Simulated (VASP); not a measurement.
**YHg: vibrations by perturbation theory with PBEsol**

The system is YHg.

```
Y Hg
1.0
     3.62893    0.00000    0.00000
     0.00000    3.62893    0.00000
     0.00000    0.00000    3.62893
Y Hg
1 1
Direct
  0.50000 0.50000 0.50000
  0.00000 0.00000 0.00000
```

- Program: VASP 6.6.1
- Task: vibrations by perturbation theory
- Functional: PBEsol
- Potentials or basis: VASP PAW PBE potentials, release 64 (Y_sv, Hg)
- Cutoff: 520 eV
- k mesh: 10 × 10 × 10
- Occupations: fermi-dirac, width 0.08 eV
- Spin: no spin polarisation
- Dipole correction: no
- Further INCAR settings: ALGO = Normal; EDIFF = 1e-08; IBRION = 8; NSW = 1

```json
{
  "Highest phonon frequency at Γ": "109 cm⁻¹"
}
```

Phonon frequencies in cm⁻¹ (negative: imaginary):
```
              q point        frequencies
(0.000, 0.000, 0.000)  0 0 0 109 109 109
```

Run time: 8.3 min on 1 thread of Oxide Virtual Turin-like Processor, with other jobs on the host, peak memory 0.34 GiB.

Caveat: the cell stands under pressure or tension, which shifts response properties.
